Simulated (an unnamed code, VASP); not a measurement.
One calculation of Ti, two programs

Contents of INCAR:

```
SYSTEM = Ti
PREC     = Accurate       ! precision mode
ENCUT    = 520            ! plane-wave cutoff, eV
EDIFF    = 1E-7           ! SCF threshold, eV
ISMEAR   = 0              ! smearing method
SIGMA    = 0.15           ! smearing width, eV
LREAL    = .FALSE.        ! projectors in reciprocal space
LASPH    = .TRUE.         ! aspherical terms in the spheres
NELM     = 100            ! most SCF steps
ALGO     = Fast           ! electronic algorithm
ISIF     = 2              ! what is computed and relaxed
LWAVE    = .FALSE.        ! write WAVECAR
LCHARG   = .FALSE.        ! write CHGCAR
GGA      = CA             ! functional
NBANDS   = 12             ! bands
```

File KPOINTS:

```
Automatic mesh
0
G
  20 20 20
  0 0 0
```

The input POSCAR:

```
Ti
1.0
    0.0000000000      1.9655246843      2.0005340298
    1.9655246843      0.0000000000      2.0005340298
    1.9655246843      1.9655246843      0.0000000000
Ti
1
Direct
    0.0000000000      0.0000000000      0.0000000000
```

Input for the unnamed code:

```yaml
crystal:
  lattice:
    - [0.0, 1.9655246843, 2.0005340298]
    - [1.9655246843, 0.0, 2.0005340298]
    - [1.9655246843, 1.9655246843, 0.0]
  atoms:
    - { symbol: Ti, position: [0.0, 0.0, 0.0] }
basis:
  ecutwfc: 520.0
kpoints:
  mp_grid: { grid: [20, 20, 20] }
hamiltonian:
  xc: lda
  pseudopotentials: { kind: paw, paw: { folder: soft_1 } }
scf:
  occupations: { method: gaussian, width: 0.15 }
output:
  forces: true
  stress: true
  eigenvalues: true
```

Change from the starting cell: normal strain along x -0.0175, normal strain along y -0.0175.

Alike in both runs: task single point; functional LDA; k mesh 20 × 20 × 20; occupations gaussian, width 0.15 eV; no spin polarisation.

|  | VASP | unnamed code |
| --- | --- | --- |
| version | VASP 6.6.1 | unnamed code |
| potentials or method | VASP PAW LDA potentials, release 64 (Ti_sv), cutoff 520 eV | scalar-relativistic, plane waves, PAW |
| valence electrons in the cell | 12 | 12 |

The unnamed code gave:

| Item | Value |
| --- | --- |
| gap on the k mesh at the Fermi level (eV) | none |
| pressure (GPa) | 4.7 |
| traceless stress, the component that is largest in VASP (GPa) | -0.42 |

Estimate VASP's values.

gap on the k mesh at the Fermi level (eV): none; pressure (GPa): 4.4; traceless stress, the component that is largest in VASP (GPa): -0.42.

LDA's correlation is that of Perdew and Zunger in VASP and of Perdew and Wang (1992) in the unnamed code. A gap of «none» marks a metal or a gap that the smearing closes.

Cost of the runs:

|  | unnamed code | VASP |
| --- | --- | --- |
| wall time | 2.9 s | not given |
| run on | 1 thread | 1 core |
| processor | AMD EPYC 9R45 (Zen 5) | AMD EPYC 9R45 (Zen 5) |
| launch command | `dft run input.yaml --threads 1 --pin off --max-ram 2048MiB --backend cpu --events-out ev --progress --plain --runs-dir out` | `mpirun -np 1 vasp_std > vasp.out` |

Each run was timed once on a shared host, so it is rough. A run may also have computed things that aren't shown. The unnamed code was a development build.
